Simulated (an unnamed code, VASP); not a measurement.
## Two plane-wave programs on Re

```xyz
4
Lattice="2.7524 0.0000 0.0000 -1.3762 2.3836 0.0000 0.0000 0.0000 8.8668" Properties=species:S:1:pos:R:3 pbc="T T T"
Re    0.0000    0.0000    0.0000
Re    0.0000    1.5891    2.2167
Re    0.0000    0.0000    4.4334
Re    1.3762    0.7945    6.6501
```

Alike in both runs: functional PBEsol; k mesh 21 × 21 × 6; occupations gaussian, width 0.1 eV; no spin polarisation.

The unnamed code relaxed the structure, and its values are those at the end. VASP's run is a single point on that final structure, the one shown.

|  | VASP | unnamed code |
| --- | --- | --- |
| version | VASP 6.6.1 | unnamed code |
| potentials or method | VASP PAW PBE potentials, release 64 (Re) | scalar-relativistic, plane waves, PAW |
| plane-wave cutoff (eV) | 520 | 420 |
| valence electrons in the cell | 28 | 60 |

```tsv
	VASP	unnamed code	unnamed code less VASP
gap on the k mesh at the Fermi level (eV)	none	none	-
pressure (GPa)	0.0	0.0	-0.05
```

VASP's potentials were made for PBE, not for PBEsol. A gap of «none» marks a metal or a gap that the smearing closes. With one functional, cell and mesh, what is left measures potentials, basis and numerics. VASP's potentials hold 28 valence electrons a cell and the unnamed code's 60, so a difference there can come from the potentials and not from the codes.

Spin-orbit coupling is off throughout.
